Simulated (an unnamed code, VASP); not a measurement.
# GaB2Os3: VASP beside the unnamed code

```xyz
6
Lattice="5.3457 0.0000 0.0000 -2.6728 4.6295 0.0000 0.0000 0.0000 3.0026" Properties=species:S:1:pos:R:3 pbc="T T T"
B    -0.0003    3.0865    0.0000
B     2.6726    1.5430    0.0000
Os    2.6728    0.0000    1.5013
Os    1.3364    2.3148    1.5013
Os   -1.3364    2.3148    1.5013
Ga    0.0000    0.0000    0.0000
```

Alike in both runs: task single point; functional r2SCAN; k mesh 7 × 7 × 11; occupations gaussian, width 0.0513 eV; no spin polarisation.

|  | VASP | unnamed code |
| --- | --- | --- |
| version | VASP 6.6.1 | unnamed code |
| potentials or method | VASP PAW PBE potentials, release 64 (B, Os, Ga_d) | PAW plane waves |
| plane-wave cutoff (eV) | 520 | 500 |
| valence electrons in the cell | 43 | 67 |

|  | VASP | unnamed code | unnamed code less VASP |
| --- | --- | --- | --- |
| pressure (GPa) | 10.0 | 8.3 | -1.73 |
| traceless stress, the component that is largest in VASP (GPa) | -12.29 | -12.36 | -0.071 |

VASP's potentials were made for PBE, not for r2SCAN. VASP's potentials hold 43 valence electrons a cell and the unnamed code's 67, so a difference there can come from the potentials and not from the codes. The unnamed code's warnings: structure snapped to symmetry.

Neither program's run includes spin-orbit coupling.
